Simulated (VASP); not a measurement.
# CrO2 (P-6m2) in VASP: single point with PBE+D3(BJ)

Aim: the single point of CrO2 with PBE+D3(BJ).

Program: VASP 6.6.1. These are calculated values, not measurements. Logs are shortened: lines on timing, memory, paths and dates and some standing lists are left out, and cuts for length are marked.

### 1 The cell of the first run

It takes space group P-6m2 (No. 187, hexagonal). The conventional cell has a = 2.609 Å, b = 2.609 Å, c = 5.263 Å, α = 90.00°, β = 90.00°, γ = 120.00°. Cr (site symmetry -6m2) has 6 O at 1.90 Å within 2.5 Å. Within 2.5 Å of O (site symmetry 3m) lie 3 Cr at 1.90 Å and 1 O at 2.31 Å.

### 2 Single point, PBE+D3(BJ)

The input, INCAR:

```
PREC = Accurate
ENCUT = 700
EDIFF = 1E-6
ISMEAR = 0
SIGMA = 0.01
LREAL = False
LASPH = True
NELM = 120
ALGO = Normal
ISIF = 2
LWAVE = False
LCHARG = False
GGA = PE
IVDW = 12
NBANDS = 20
GGA_COMPAT = False
```

The input, KPOINTS:

```
regular mesh
0
Gamma
  18 18 8
```

The input, POSCAR:

```
CrO2
1.0
    2.6091929735      0.0000000000      0.0000000000
   -1.3045964868      2.2596273984      0.0000000000
    0.0000000000      0.0000000000      5.2634679497
Cr O
1 2
Direct
    0.0000000000      0.0000000000      0.0000000000
    0.3333333333      0.6666666667      0.2196786648
    0.3333333333      0.6666666667      0.7803213352
```

Potentials or basis: VASP PAW PBE potentials, release 64 (Cr_sv, O).

Launch:

```
$ cat potpaw_PBE.64/Cr_sv/POTCAR potpaw_PBE.64/O/POTCAR > POTCAR
$ mpirun -np 1 vasp_std > vasp.out
```

OUTCAR:

```text
PREC = Accurate
   ENCUT = 700
   EDIFF = 1E-6
   ISMEAR = 0
   LREAL = False
   LASPH = True
   NELM = 120
   ISIF = 2
   GGA = PE
   IVDW = 12
 IVDW          = 12

 ion  position               nearest neighbor table
   1  0.000  0.000  0.000-   2 1.90   3 1.90   2 1.90   3 1.90   2 1.90   3 1.90
   2  0.333  0.667  0.220-   1 1.90   1 1.90   1 1.90
   3  0.333  0.667  0.780-   1 1.90   1 1.90   1 1.90

  LATTYP: Found a hexagonal cell.
 ALAT       =     2.6091929735
 C/A-ratio  =     2.0172781405

  Lattice vectors:

 A1 = (   2.6091929735,   0.0000000000,   0.0000000000)
 A2 = (  -1.3045964868,   2.2596273984,   0.0000000000)
 A3 = (   0.0000000000,   0.0000000000,   5.2634679497)

Analysis of symmetry for initial positions (statically):
=====================================================================
 Subroutine PRICEL returns:
 Original cell was already a primitive cell.

 Routine SETGRP: Setting up the symmetry group for a
 hexagonal supercell.

 Subroutine GETGRP returns: Found 12 space group operations
 (whereof 12 operations were pure point group operations)
 out of a pool of 24 trial point group operations.

The static configuration has the point symmetry D_3h.

Analysis of symmetry for dynamics (positions and initial velocities):
=====================================================================
 Subroutine PRICEL returns:
 Original cell was already a primitive cell.

 Routine SETGRP: Setting up the symmetry group for a
 hexagonal supercell.

 Subroutine GETGRP returns: Found 12 space group operations
 (whereof 12 operations were pure point group operations)
 out of a pool of 24 trial point group operations.

The dynamic configuration has the point symmetry D_3h.

 Subroutine INISYM returns: Found 12 space group operations
 (whereof 12 operations are pure point group operations),
 and found     1 'primitive' translations

----------------------------------------------------------------------------------------

                                     Primitive cell

  volume of cell :      31.0324

  direct lattice vectors                    reciprocal lattice vectors
     2.609192973  0.000000000  0.000000000     0.383260269  0.221275419  0.000000000
    -1.304596487  2.259627398  0.000000000     0.000000000  0.442550839  0.000000000
     0.000000000  0.000000000  5.263467950     0.000000000  0.000000000  0.189988808

  length of vectors
     2.609192973  2.609192974  5.263467950     0.442550839  0.442550839  0.189988808

  position of ions in fractional coordinates (direct lattice)
     0.000000000  0.000000000  0.000000000
     0.333333333  0.666666667  0.219678665
     0.333333333  0.666666667  0.780321335

  ion indices of the primitive-cell ions
   primitive index   ion index
                 1           1
                 2           2
                 3           3

----------------------------------------------------------------------------------------

 KPOINTS: regular mesh

Automatic generation of k-mesh.
 Grid dimensions read from file:
 generate k-points for:   18   18    8

 Generating k-lattice:

  Cartesian coordinates                     Fractional coordinates (reciprocal lattice)
     0.021292237  0.012293079  0.000000000     0.055555556  0.000000000  0.000000000
     0.000000000  0.024586158  0.000000000     0.000000000  0.055555556  0.000000000
     0.000000000  0.000000000  0.023748601     0.000000000  0.000000000  0.125000000

  Length of vectors
     0.024586158  0.024586158  0.023748601

  Shift w.r.t. Gamma in fractional coordinates (k-lattice)
     0.000000000  0.000000000  0.000000000

 Subroutine IBZKPT returns following result:
 ===========================================

 Found    185 irreducible k-points:

 Following reciprocal coordinates:
            Coordinates               Weight
  0.000000  0.000000  0.000000      1.000000
  0.055556  0.000000  0.000000      6.000000
  0.111111  0.000000  0.000000      6.000000
  0.166667  0.000000  0.000000      6.000000
  0.222222  0.000000  0.000000      6.000000
  0.277778  0.000000  0.000000      6.000000
[... 16 lines left out ...]
  0.333333  0.111111  0.000000     12.000000
  0.388889  0.111111  0.000000     12.000000
 [... further k-points ...]
   k-points           NKPTS =    185   k-points in BZ     NKDIM =    185   number of bands    NBANDS=     20
   number of dos      NEDOS =    301   number of ions     NIONS =      3
   total plane-waves  NPLWV =  27648
   dimension x,y,z NGX =    24 NGY =   24 NGZ =   48
   dimension x,y,z NGXF=    48 NGYF=   48 NGZF=   96
   ions per type =               1   2
   NGX,Y,Z   is equivalent  to a cutoff of  15.29, 15.29, 15.16 a.u.
   NGXF,Y,Z  is equivalent  to a cutoff of  30.58, 30.58, 30.32 a.u.
 SYSTEM =  unknown system
   PREC   = accura    normal or accurate (medium, high low for compatibility)
   ISTART =      0    job   : 0-new  1-cont  2-samecut
   ICHARG =      2    charge: 1-file 2-atom 10-const
   ISPIN  =      1    spin polarized calculation?
   LNONCOLLINEAR =      F non collinear calculations
   LSORBIT =      F    spin-orbit coupling
   LASPH  =      T    aspherical Exc in radial PAW
   ENCUT  =  700.0 eV  51.45 Ry    7.17 a.u.   5.63  5.63 11.35*2*pi/ulx,y,z
   NELM   =    120;   NELMIN=  2; NELMDL= -5     # of ELM steps
   EDIFF  = 0.1E-05   stopping-criterion for ELM
   LREAL  =      F    real-space projection
   EDIFFG = 0.1E-04   stopping-criterion for IOM
   NSW    =      0    number of steps for IOM
   IBRION =     -1    ionic relax: 0-MD 1-quasi-New 2-CG
   NFREE  =      0    steps in history (QN), initial steepest desc. (CG)
   ISIF   =      2    stress and relaxation
   ISYM   =      2    0-nonsym 1-usesym 2-fastsym
   POTIM  = 0.5000    time-step for ionic-motion
   TEBEG  =    0.0;   TEEND  =   0.0 temperature during run
   PSTRESS=    0.0 pullay stress
   NELECT =      26.0000    total number of electrons
   NUPDOWN=      -1.0000    fix difference up-down
   EMIN   =  10.00;   EMAX   =-10.00  energy-range for DOS
   EFERMI =   0.00;   METHOD = LEGACY
   ISMEAR =     0;   SIGMA  =   0.01  broadening in eV -4-tet -1-fermi 0-gaus
   EFERMI_NEDOS =   21; number of points for ismear=-14 and -15
   IALGO  =     38    algorithm
   IMIX   =      4    mixing-type and parameters
     AMIX     =   0.40;   BMIX     =  1.00
     AMIX_MAG =   1.60;   BMIX_MAG =  1.00
  volume/ion in A,a.u.               =      10.34        69.81
  Fermi-wavevector in a.u.,A,eV,Ry     =   1.543338  2.916485 32.407595  2.381891
  Thomas-Fermi vector in A             =   2.649015
   LORBIT       =      0    0 simple, 1 ext, 2 COOP (PROOUT), +10 PAW based schemes
   GGA     = PE    functional components
   LHFCALC =     F    Hartree Fock is set to
   AEXX    =    0.0000 exact exchange contribution
   IVDW    =    12    specifies the selected vdW correction
   LEPSILON=     F    determine dielectric tensor
   LRPA    =     F    only Hartree local field effects (RPA)
 non-spin polarized calculation
 Gauss-broadening in eV      SIGMA  =   0.01
  energy-cutoff  :      700.00
  volume of cell :       31.03
 maximum number of plane-waves:      1330
 NGX is ok and might be reduce to    24
   NGX = 11   NGY = 11   NGZ = 23

 number of electron      26.0000009 magnetization

 Free energy of the ion-electron system (eV)
  ---------------------------------------------------
  ext. energy  EPLUGINS =         0.00000000
  ---------------------------------------------------
  free energy    TOTEN  =       -24.80731478 eV

  energy without entropy =      -24.80731478  energy(sigma->0) =      -24.80731478

 E-fermi :   6.0309     XC(G=0): -11.0793

 val. band max:        5.8723790414   @ k =   0.0000   0.0000   0.5000
 cond. band min:       6.0741138475   @ k =   0.3333   0.3333   0.0000
 fundamental gap:      0.2017348061
 Fermi energy:         6.0309019014

 k-point     1 :       0.0000    0.0000    0.0000
  band No.  band energies     occupation
      1     -67.3860      2.00000
      2     -38.6626      2.00000
      3     -38.4407      2.00000
      4     -38.4407      2.00000
      5     -14.9712      2.00000
      6     -13.0966      2.00000
[... 12 lines left out ...]
     19      16.8018      0.00000
     20      18.6617      0.00000

 k-point     2 :       0.0556    0.0000    0.0000
  band No.  band energies     occupation
      1     -67.3829      2.00000
      2     -38.6585      2.00000
      3     -38.4604      2.00000
      4     -38.4449      2.00000
      5     -14.9254      2.00000
      6     -13.0867      2.00000
[... 12 lines left out ...]
     19      16.8570      0.00000
     20      18.8425      0.00000

 k-point     3 :       0.1111    0.0000    0.0000
  band No.  band energies     occupation
      1     -67.3741      2.00000
      2     -38.6467      2.00000
      3     -38.5168      2.00000
      4     -38.4570      2.00000
      5     -14.7927      2.00000
      6     -13.0577      2.00000
[... 12 lines left out ...]
     19      17.0098      0.00000
     20      19.3461      0.00000

 k-point     4 :       0.1667    0.0000    0.0000
  band No.  band energies     occupation
      1     -67.3606      2.00000
      2     -38.6285      2.00000
      3     -38.6027      2.00000
      4     -38.4754      2.00000
      5     -14.5869      2.00000
      6     -13.0122      2.00000
[... 12 lines left out ...]
     19      17.2246      0.00000
     20      20.0735      0.00000

 k-point     5 :       0.2222    0.0000    0.0000
  band No.  band energies     occupation
      1     -67.3439      2.00000
      2     -38.7069      2.00000
      3     -38.6062      2.00000
      4     -38.4979      2.00000
      5     -14.3301      2.00000
      6     -12.9544      2.00000
[... 12 lines left out ...]
     19      17.4517      0.00000
     20      20.8944      0.00000
[... 353 lines left out ...]
      6     -12.8679      2.00000
[... 12 lines left out ...]
     19      17.6817      0.00000
     20      22.0028      0.00000

 k-point    22 :       0.2778    0.1111    0.0000
  band No.  band energies     occupation
      1     -67.3050      2.00000
      2     -38.9159      2.00000
      3     -38.5810      2.00000
      4     -38.5539      2.00000
      5     -13.7115      2.00000
      6     -12.8065      2.00000
[... 12 lines left out ...]
     19      17.8568      0.00000
     20      22.5435      0.00000

 k-point    23 :       0.3333    0.1111    0.0000
  band No.  band energies     occupation
      1     -67.2921      2.00000
      2     -38.9869      2.00000
      3     -38.6047      2.00000
      4     -38.5366      2.00000
      5     -13.5008      2.00000
      6     -12.7541      2.00000
[... 12 lines left out ...]
     19      18.1998      0.00000
     20      21.9073      0.00000

 k-point    24 :       0.3889    0.1111    0.0000
  band No.  band energies     occupation
      1     -67.2837      2.00000
      2     -39.0330      2.00000
      3     -38.6202      2.00000
      4     -38.5253      2.00000
      5     -13.3611      2.00000
      6     -12.7188      2.00000
[... 12 lines left out ...]
     19      18.7544      0.00000
     20      21.1178      0.00000

 [... further k-points ...]

------------------------ aborting loop because EDIFF is reached ----------------------------------------

 Edisp (eV)   -0.50338

 E8    (eV) :    -0.1783

  FORCE on cell =-STRESS in cart. coord.  units (eV):
  Direction    XX          YY          ZZ          XY          YZ          ZX
  --------------------------------------------------------------------------------------
  -------------------------------------------------------------------------------------
  Total      -0.05950    -0.05950    -0.07568     0.00000     0.00000     0.00000
  in kB      -3.07183    -3.07183    -3.90705     0.00000     0.00000     0.00000
  external pressure =       -3.35 kB  Pullay stress =        0.00 kB

 VOLUME and BASIS-vectors are now :
 -----------------------------------------------------------------------------
  energy-cutoff  :      700.00
  volume of cell :       31.03
      direct lattice vectors                 reciprocal lattice vectors
     2.609192973  0.000000000  0.000000000     0.383260269  0.221275419  0.000000000
    -1.304596487  2.259627398  0.000000000     0.000000000  0.442550839  0.000000000
     0.000000000  0.000000000  5.263467950     0.000000000  0.000000000  0.189988808

 POSITION                                       TOTAL-FORCE (eV/Angst)
 -----------------------------------------------------------------------------------
      0.00000      0.00000      0.00000        -0.000000      0.000000     -0.000000
     -0.00000      1.50642      1.15627         0.000000      0.000000      0.014646
     -0.00000      1.50642      4.10720         0.000000     -0.000000     -0.014646
 -----------------------------------------------------------------------------------
    total drift:                                0.000000     -0.000000     -0.000000

  FREE ENERGIE OF THE ION-ELECTRON SYSTEM (eV)
  ---------------------------------------------------
  free  energy   TOTEN  =       -25.3106902312 eV

  energy  without entropy=      -25.3106902312  energy(sigma->0) =      -25.31069023
```

Run time: 3.9 min. Hardware: 1 thread of AMD EPYC 7R43 (Zen 3), shared host; peak memory 0.26 GiB.

What came out:

```yaml
Free_energy: -25.3107 eV
Pressure: -0.3 GPa
Largest_force: 0.015 eV/Å
Band_gap_on_the_k_mesh: 0.20 eV (least direct gap 1.45 eV)
Dispersion_energy_per_atom: -0.168 eV
```

Forces in eV/Å, atoms in the order of the input:
```
Cr   0.000  0.000  0.000
O    0.000  0.000  0.015
O    0.000  0.000 -0.015
```

Caveat: the run has no spin polarisation. Spin polarisation is off, so any magnetic state and its effect on volume and gap are missing.
